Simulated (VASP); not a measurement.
**FeAs: single point with LDA+U**

The system is FeAs.

```xyz
2
Lattice="0.0000 2.6018 2.6018 2.6018 0.0000 2.6018 2.6018 2.6018 0.0000" Properties=species:S:1:pos:R:3 pbc="T T T"
Fe    0.0000    0.0000    0.0000
As    2.6018    2.6018    2.6018
```

| Property | Result |
| --- | --- |
| Program | VASP 6.6.1 |
| Task | single point |
| Functional | LDA |
| Potentials or basis | VASP PAW LDA potentials, release 64 (Fe, As) |
| Cutoff | 600 eV |
| k mesh | 8 × 8 × 8 |
| Occupations | fermi-dirac, width 0.098 eV |
| Spin | collinear spin |
| Starting moments | [0.05, 0.0] μB |
| Hubbard terms | Fe d U = 5.15 eV |

| Property | Result |
| --- | --- |
| Pressure | -18.9 GPa |
| Net moment | -0.24 μB per cell |
| Site moments | Fe -0.64; As +0.23 μB |
| Valence electrons inside the program's atomic spheres | Fe 7.09; As 2.69 |

Levels at points of the mesh, in eV from the Fermi level:
Spin up:
```
           k point  band 5  band 6  band 7  band 8  band 9  band 10
(0.00, 0.00, 0.00)    1.58    1.58    1.58    2.13    2.13     5.57
(0.50, 0.00, 0.00)   -0.62   -0.08   -0.08    5.16    5.49     5.49
(0.50, 0.50, 0.00)   -0.92   -0.87   -0.87    2.51    2.53     3.95
```
Spin down:
```csv
k point,band 3,band 4,band 5,band 6,band 7,band 8,band 9,band 10
"(0.00, 0.00, 0.00)",-1.69,-0.93,-0.93,-0.93,1.81,1.81,1.81,5.66
"(0.50, 0.00, 0.00)",-2.83,-2.83,-0.46,-0.46,0.02,3.59,3.59,5.30
"(0.50, 0.50, 0.00)",-1.57,-1.45,-0.69,-0.69,-0.46,-0.20,-0.20,2.89
```

Eigenvalues of the final occupation matrices:
```csv
site,spin,trace,eigenvalues
site 1 d,1,2.92,0.14 0.14 0.88 0.88 0.88
site 1 d,2,3.59,0.70 0.70 0.70 0.75 0.75
```

It took 3.4 min on 1 thread of Intel Xeon 8259CL, with other jobs on the host, peak memory 0.19 GiB.

Caveat: the cell stands under tension; the U is typed as a test and isn't derived for this compound.
